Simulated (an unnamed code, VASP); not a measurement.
**B3Pb: VASP beside the unnamed code**

```
CELL_PARAMETERS angstrom
3.66262 0.00000 0.00000
0.00000 3.66262 0.00000
0.00000 0.00000 3.66262
ATOMIC_POSITIONS crystal
B 0.00000 0.50000 0.50000
B 0.50000 0.00000 0.50000
B 0.50000 0.50000 0.00000
Pb 0.00000 0.00000 0.00000
```

Alike in both runs: task single point; functional r2SCAN; k mesh 6 × 6 × 6; occupations gaussian, width 0.1 eV; no spin polarisation.

|  | VASP | unnamed code |
| --- | --- | --- |
| version | VASP 6.6.1 | unnamed code |
| potentials or method | VASP PAW PBE potentials, release 64 (B, Pb_d) | scalar-relativistic, plane waves, PAW |
| plane-wave cutoff (eV) | 520 | 500 |
| valence electrons in the cell | 23 | 23 |

VASP gave:

| Property | Result |
| --- | --- |
| gap on the k mesh at the Fermi level (eV) | none |
| pressure (GPa) | 9.4 |

Q: Which values does the unnamed code return?

A: gap on the k mesh at the Fermi level (eV): none; pressure (GPa): 9.2.

VASP's potentials were made for PBE, not for r2SCAN. A gap of «none» marks a metal or a gap that the smearing closes. With one functional, cell and mesh, what is left measures potentials, basis and numerics.

Neither program's run includes spin-orbit coupling.

Cost of the runs:

|  | VASP | unnamed code |
| --- | --- | --- |
| wall time | not given | 3.4 s |
| run on | 1 core | 1 thread |
| processor | virtual AMD Turin | Arm Neoverse V2 |
| launch command | `mpirun -np 1 vasp_std > vasp.out` | `dft run input.yaml --threads 1 --pin off --max-ram 2560MiB --backend cpu --events-out ev --progress --plain --runs-dir out` |

Each time is that of a single run on a host shared with other jobs, which can slow it. A time includes anything else that the run computed. The unnamed code was a development build. These times show the scale of the cost.
